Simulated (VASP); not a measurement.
# CdS: elastic constants with PBEsol

The system is CdS.

```
Cd S
1.0
     0.00000    2.75324    2.75324
     2.75324    0.00000    2.75324
     2.75324    2.75324    0.00000
Cd S
1 1
Direct
  0.00000 0.00000 0.00000
  0.50000 0.50000 0.50000
```

```json
{
  "Program": "VASP 6.6.1",
  "Task": "elastic constants",
  "Functional": "PBEsol",
  "Potentials or basis": "VASP PAW PBE potentials, release 64 (Cd, S)",
  "Cutoff": "600 eV",
  "k mesh": "6 × 6 × 6",
  "Occupations": "fermi-dirac, width 0.05 eV",
  "Spin": "no spin polarisation",
  "Dipole correction": "no",
  "Ions in elastic constants": "relaxed",
  "Further INCAR settings": "ALGO = Normal; EDIFF = 1e-08; NBANDS = 16; IBRION = 6; POTIM = 0.015; NSW = 1; ISIF = 3"
}
```

```yaml
Elastic_constants_C11_C12_C44: 101, 47, 32 GPa
Voigt_bulk_modulus: 65 GPa
Highest_phonon_frequency_at_Γ_LO-TO_splitting_left_out: 109 cm⁻¹
```

Phonon frequencies in cm⁻¹ (negative: imaginary):
```csv
q point,frequencies
"(0.000, 0.000, 0.000)",0 0 0 109 109 109
```

Elastic tensor in Voigt notation (GPa, in the Cartesian axes of the cell as first typed):
```
101  47  47   0   0   0
 47 101  47   0   0   0
 47  47 101   0   0   0
  0   0   0  32   0   0
  0   0   0   0  32   0
  0   0   0   0   0  32
```

Clamped-ion elastic tensor (GPa):
```
101  47  47   0   0   0
 47 101  47   0   0   0
 47  47 101   0   0   0
  0   0   0  32   0   0
  0   0   0   0  32   0
  0   0   0   0   0  32
```

It took 4.7 min on 1 thread of AMD EPYC 7R13 Processor (Zen 3), on a shared host, peak memory 0.22 GiB.

Note on the elastic constants: the cell is under a tension of 4.0 GPa (a pressure of −4.0 GPa), the mean of the first three numbers on OUTCAR's first "in kB" line. With IBRION = 6, VASP's tables follow a convention in which the nine constants of the upper-left block (C11, C12, …, C33) lack the cell's pressure, while stability, moduli and sound speeds follow from the slopes of stress against strain, which include it. So 4.0 GPa was taken from those nine, and the others, such as C44, are unchanged. That makes C11 101 GPa in place of 105, and the Voigt bulk modulus 65 GPa in place of 69.

Caveat: the cell is under stress, which shifts elastic constants; the PAW data sets were made with another functional, which shifts forces and pressure a little.
